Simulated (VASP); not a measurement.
Here is a VASP 6.6.1 calculation.

INCAR

```
SYSTEM = NiO2
PREC = Accurate
ENCUT = 520
EDIFF = 1E-6
ISMEAR = 0
SIGMA = 0.05
LREAL = .FALSE.
LASPH = .TRUE.
NELM = 80
ALGO = Normal
ISIF = 2
LWAVE = .FALSE.
LCHARG = .TRUE.
GGA = PS
LELF = .TRUE.
LVHAR = .TRUE.
NBANDS = 31
```

Contents of KPOINTS:

```
regular mesh
0
G
  12 12 4
  0 0 0
```

POSCAR

```
NiO2
1.0
    2.7833395248      0.0000000000      0.0000000000
   -1.3916697624      2.4224949495      0.0000000000
    0.0000000000      0.0000000000     10.8430490062
Ni O
2 4
Direct
    0.0000000000      0.0000000000      0.0000000000
    0.0000000000      0.0000000000      0.5000000000
    0.6666666667      0.3333333333      0.0860929541
    0.6666666667      0.3333333333      0.4139070459
    0.3333333333      0.6666666667      0.9139070459
    0.3333333333      0.6666666667      0.5860929541
```

Potentials or basis: VASP PAW PBE potentials, release 64 (Ni, O).

Launch:

```console
$ cat potpaw_PBE.64/Ni/POTCAR potpaw_PBE.64/O/POTCAR > POTCAR
$ mpirun -np 1 vasp_std > vasp.out
```

**Question.** What does it give for the largest force?

**Answer.** 0.025 eV/Å.

**Question.** Predict the pressure.

**Answer.** -0.3 GPa.

Forces on the atoms (eV/Å):
```
Ni   0.000  0.000  0.000
Ni   0.000  0.000  0.000
O    0.000  0.025  0.002
O    0.000  0.025 -0.002
O    0.000 -0.025 -0.002
O    0.000 -0.025  0.002
```

Caveat: the cell differs from its parent crystal (strain +0.0050 x Voigt [0, 1, 0, 0, 0, 0]); the PAW data sets were made with another functional, which shifts forces and pressure a little; the run has no spin polarisation. Spin polarisation is off, so any magnetic state and its effect on volume and gap are missing.

Run time: the PBEsol single point behind this (6 atoms in its input) took 2.8 min on one MPI rank of Intel Xeon 6975P-C (Granite Rapids). The host was shared with other jobs.
